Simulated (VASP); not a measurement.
Write the native input for VASP 6.6.1 that does the following.

- Task: relaxation of cell and atoms
- Functional: BLYP
- Potentials or basis: VASP PAW PBE potentials, release 64 (Mn_pv)
- Cutoff: 600 eV
- k mesh: 6 × 6 × 6
- Occupations: fermi-dirac, width 0.1 eV
- Spin: no spin polarisation
- Dipole correction: no
- Further INCAR settings: ALGO = Normal; EDIFF = 1e-06; IBRION = 2; EDIFFG = -0.01; NSW = 80; ISIF = 3

The structure of Mn lies in POSCAR:

```
Mn
1.0
    4.5467736727      0.0000000000      0.0000000000
    0.0000000000      4.5467736727      0.0000000000
    0.0000000000      0.0000000000      4.5467736727
Mn
8
Direct
    0.0000000000      0.0000000000      0.0000000000
    0.5000000000      0.5000000000      0.5000000000
    0.2500000000      0.0000000000      0.5000000000
    0.7500000000      0.0000000000      0.5000000000
    0.5000000000      0.2500000000      0.0000000000
    0.5000000000      0.7500000000      0.0000000000
    0.0000000000      0.5000000000      0.2500000000
    0.0000000000      0.5000000000      0.7500000000
```

One way to write it, as run:

INCAR

```
SYSTEM = Mn
PREC = Accurate
ENCUT = 600
EDIFF = 1E-6
ISMEAR = -1
SIGMA = 0.1
LREAL = .FALSE.
LASPH = .TRUE.
NELM = 100
ALGO = Normal
ISIF = 3
LWAVE = .FALSE.
LCHARG = .FALSE.
GGA = B5
ALDAX = 1.0
AGGAX = 1.0
AGGAC = 1.0
ALDAC = 0.0
IBRION = 2
NSW = 80
EDIFFG = -0.01
```

KPOINTS

```
Automatic mesh
0
G
  6 6 6
  0 0 0
```

Potentials or basis: VASP PAW PBE potentials, release 64 (Mn_pv).

Launch:

```console
$ cat potpaw_PBE.64/Mn_pv/POTCAR > POTCAR
$ mpirun -np 1 vasp_std > vasp.out
```

Results of the run:

```yaml
Relaxed_volume: 11.20 Å³/atom
Relaxed_cell: a = 4.475 Å, b = 4.475 Å, c = 4.475 Å, α = 90.00°, β = 90.00°, γ = 90.00°
Space_group_after_relaxing_to_0.1_Å: Pm-3n (No. 223)
Energy_gained_by_relaxing: 19.1 meV/atom
Ionic_steps: 4
Pressure_after_relaxing: 0.0 GPa
Band_gap_on_the_k_mesh: zero (bands 52 and 53 overlap by 0.27 eV)
```

Caveat: the PAW data sets were made with another functional, which shifts forces and pressure a little; the run has no spin polarisation.

It took 7.4 min on 1 thread of Intel(R) Xeon(R) Platinum 8488C (Sapphire Rapids), with other jobs on the host, peak memory 0.27 GiB.
